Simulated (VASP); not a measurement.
# Ta3C in VASP: further runs, part 2 of 2

VASP 6.6.1.

## Step 3: Relaxation of the atoms, PBE

The input, INCAR:

```
PREC     = Accurate       # precision mode
ENCUT    = 520            # plane-wave cutoff, eV
EDIFF    = 1E-7           # SCF threshold, eV
ISMEAR   = 0              # smearing method
SIGMA    = 0.1            # smearing width, eV
LREAL    = False          # projectors in reciprocal space
LASPH    = True           # aspherical terms in the spheres
NELM     = 120            # most SCF steps
ALGO     = Normal         # electronic algorithm
ISIF     = 2              # what is computed and relaxed
LWAVE    = False          # write WAVECAR
LCHARG   = False          # write CHGCAR
LDIPOL   = True         
IDIPOL   = 3            
DIPOL    = 0.5 0.5 0.364
GGA      = PE             # functional
IBRION   = 2              # ionic algorithm
NSW      = 36             # ionic steps
EDIFFG   = -0.025         # ionic threshold
GGA_COMPAT= False        
NELMIN   = 4            
NELMDL   = -8
```

The input, KPOINTS:

```
Automatic mesh
0
Gamma
  10 10 1
```

The input, POSCAR:

```
Ta3C
1.0
    2.8743098524      0.0000000000      0.0000000000
   -0.9581032841      2.7099253172      0.0000000000
    0.0000000000      0.0000000000     20.0266897040
Ta C
3 1
Selective dynamics
Direct
    0.5000000000      0.5000000000      0.1997334587  F F F
    0.0000000000      0.0000000000      0.3127671377  F F F
    0.5000000000      0.5000000000      0.4257663064  F F F
    0.6666666667      1.3333333333      0.5176436973  F F T
```

Potentials or basis: VASP PAW PBE potentials, release 64 (Ta_pv, C).

Launch:

```bash
$ cat potpaw_PBE.64/Ta_pv/POTCAR potpaw_PBE.64/C/POTCAR > POTCAR
$ mpirun -np 1 vasp_std > vasp.out
```

OUTCAR:

```text
PREC = Accurate
   ENCUT = 520
   EDIFF = 1E-7
   ISMEAR = 0
   LREAL = False
   LASPH = True
   NELM = 120
   ISIF = 2
   GGA = PE
   IBRION = 2
   NSW = 36
   EDIFFG = -0.025
   NELMIN = 4
   NELMDL = -8

 ion  position               nearest neighbor table
   1  0.500  0.500  0.200-   2 2.81   2 2.81   2 3.26   2 3.26
   2  0.000  0.000  0.313-   3 2.81   3 2.81   1 2.81   1 2.81   3 3.26   3 3.26   1 3.26   1 3.26

   3  0.500  0.500  0.426-   4 2.00   2 2.81   2 2.81   2 3.26   2 3.26
   4  0.667  0.333  0.518-   3 2.00

  LATTYP: Found a base centered orthorhombic cell.
 ALAT       =     3.3189671341
 B/A-ratio  =     1.4142135623
 C/A-ratio  =     6.0340126596

  Lattice vectors:

 A1 = (   2.8743098524,   0.0000000000,   0.0000000000)
 A2 = (  -0.9581032841,   2.7099253172,   0.0000000000)
 A3 = (   0.0000000000,   0.0000000000,  20.0266897040)

Analysis of symmetry for initial positions (statically):
=====================================================================
 Subroutine PRICEL returns:
 Original cell was already a primitive cell.

 Routine SETGRP: Setting up the symmetry group for a
 base centered orthorhombic supercell.

 Subroutine GETGRP returns: Found  2 space group operations
 (whereof  2 operations were pure point group operations)
 out of a pool of  8 trial point group operations.

The static configuration has the point symmetry C_1h.

Analysis of symmetry for dynamics (positions and initial velocities):
=====================================================================
 Subroutine PRICEL returns:
 Original cell was already a primitive cell.

 Routine SETGRP: Setting up the symmetry group for a
 base centered orthorhombic supercell.

 Subroutine GETGRP returns: Found  2 space group operations
 (whereof  2 operations were pure point group operations)
 out of a pool of  8 trial point group operations.

[... 150 lines left out ...]
 non-spin polarized calculation
 Gauss-broadening in eV      SIGMA  =   0.10
  energy-cutoff  :      520.00
  volume of cell :      155.99
 maximum number of plane-waves:      4238
 NGX is ok and might be reduce to    24
   NGX = 11   NGY = 11   NGZ = 75

 dipolmoment           0.000000      0.000000     -0.014280 electrons x Angstroem

--------------------------------------- Ionic step        1  -------------------------------------------

 number of electron      36.9999996 magnetization

 Free energy of the ion-electron system (eV)
  ---------------------------------------------------
  ext. energy  EPLUGINS =         0.00000000
  ---------------------------------------------------
  free energy    TOTEN  =       -39.05789324 eV

  energy without entropy =      -39.02875807  energy(sigma->0) =      -39.04332565

------------------------ aborting loop because EDIFF is reached ----------------------------------------

  FORCE on cell =-STRESS in cart. coord.  units (eV):
  Direction    XX          YY          ZZ          XY          YZ          ZX
  --------------------------------------------------------------------------------------
  -------------------------------------------------------------------------------------
  Total       -1.4989856     -1.7844730     -1.3315975     -0.4037402     -1.0242127      1.4484545
  in kB      -15.3960021    -18.3282289    -13.6767675     -4.1467949    -10.5196351     14.8769998
  external PRESSURE =     -15.8003328 kB  Pullay stress =       0.0000000 kB
[... 63 lines left out ...]
--------------------------------------- Ionic step        3  -------------------------------------------

 number of electron      36.9999996 magnetization

 dipolmoment           0.000000      0.000000      0.083665 electrons x Angstroem

 Free energy of the ion-electron system (eV)
  ---------------------------------------------------
  ext. energy  EPLUGINS =         0.00000000
  ---------------------------------------------------
  free energy    TOTEN  =       -39.14200092 eV

  energy without entropy =      -39.11431826  energy(sigma->0) =      -39.12815959

 E-fermi :  -1.2123     XC(G=0):  -5.9613

 val. band max:       -1.2174585128   @ k =  -0.2000   0.1000   0.0000
 cond. band min:      -1.2034790675   @ k =  -0.4000   0.4000   0.0000
 fundamental gap:      0.0139794453
 Fermi energy:        -1.2123484884

 k-point     1 :       0.0000    0.0000    0.0000
  band No.  band energies     occupation
      1     -35.6814      2.00000
      2     -35.1772      2.00000
      3     -34.9872      2.00000
      4     -34.7456      2.00000
      5     -34.7240      2.00000
      6     -34.6135      2.00000
[... 589 lines left out ...]
     21      -0.4359      0.00000
     22       1.3649      0.00000

 [... further k-points ...]

------------------------ aborting loop because EDIFF is reached ----------------------------------------

 vacuum level on the upper side and lower side of the slab       (xc-potential included)         0.777        -1.163

  FORCE on cell =-STRESS in cart. coord.  units (eV):
  Direction    XX          YY          ZZ          XY          YZ          ZX
  --------------------------------------------------------------------------------------
  -------------------------------------------------------------------------------------
  Total       -0.6193365     -1.0861054      1.4127115     -0.6601109     -1.7903340      2.5319142
  in kB       -6.3611730    -11.1553320     14.5098855     -6.7799647    -18.3884261     26.0051579
  external PRESSURE =      -1.0022065 kB  Pullay stress =       0.0000000 kB
[... 19 lines left out ...]
  FREE ENERGIE OF THE ION-ELECTRON SYSTEM (eV)
  ---------------------------------------------------
  free  energy   TOTEN  =       -39.1420009186 eV

  energy  without entropy=      -39.1143182564  energy(sigma->0) =      -39.12815959

 reached required accuracy - stopping structural energy minimisation

 vacuum level on the upper side and lower side of the slab         5.363         3.354
```

OSZICAR:

```text
N       E                     dE             d eps       ncg     rms          rms(c)
DAV:   1     0.275470157254E+03    0.27547E+03   -0.20630E+04  1756   0.146E+03
DAV:   2    -0.268627574685E+02   -0.30233E+03   -0.29855E+03  1574   0.368E+02
DAV:   3    -0.417564410869E+02   -0.14894E+02   -0.14570E+02  1830   0.697E+01
[... 69 lines left out ...]
DAV:  15    -0.391419985741E+02   -0.22268E-05   -0.28549E-07  1126   0.229E-03    0.686E-04
DAV:  16    -0.391420001621E+02   -0.15880E-05   -0.12284E-07  1062   0.138E-03    0.155E-04
DAV:  17    -0.391420005675E+02   -0.40546E-06   -0.21399E-08   832   0.678E-04    0.100E-04
DAV:  18    -0.391420008582E+02   -0.29064E-06   -0.11548E-08   828   0.438E-04    0.859E-05
DAV:  19    -0.391420009186E+02   -0.60472E-07   -0.37872E-09   772   0.235E-04
   3 F= -.39142001E+02 E0= -.39128160E+02  d E =-.841077E-01
```

Run time: 5.1 min. Hardware: 1 thread of Intel Xeon 6975P-C (Granite Rapids), shared host; peak memory 0.34 GiB.

Results:

- Free energy: -39.1420 eV
- Energy gained by relaxing: 21.0 meV/atom
- Ionic steps: 3
- Band gap on the k mesh: zero (an odd number of electrons rules out a gap without spin polarisation)

The path:
| step | energy change (eV) | largest force on free atoms (eV/Å) | pressure (GPa) |
| --- | --- | --- | --- |
| 1 | 0.0000 | 1.3493 | -1.58 |
| 2 | -0.0671 | 0.6739 | -0.80 |
| 3 | -0.0841 | 0.0209 | -0.10 |

Final structure:
```yaml
crystal:
  lattice:
    - [2.87431, 0.00000, 0.00000]
    - [-0.95810, 2.70993, 0.00000]
    - [0.00000, 0.00000, 20.02669]
  atoms:
    - { symbol: Ta, position: [0.50000, 0.50000, 0.19973] }
    - { symbol: Ta, position: [0.00000, 0.00000, 0.31277] }
    - { symbol: Ta, position: [0.50000, 0.50000, 0.42577] }
    - { symbol: C, position: [0.66667, 0.33333, 0.51191] }
```

Levels at points of the mesh, in eV from the Fermi level:
```
           k point  band 16  band 17  band 18  band 19  band 20  band 21
(0.00, 0.00, 0.00)    -0.91    -0.38     0.07     0.28     0.88     0.94
(0.50, 0.00, 0.00)    -1.55    -0.93    -0.37     0.34     1.30     2.87
(0.50, 0.50, 0.00)    -1.63    -1.39    -0.25     0.30     2.00     2.36
```

Caveat: spin-orbit coupling is left out, which moves the levels of the heavy elements.
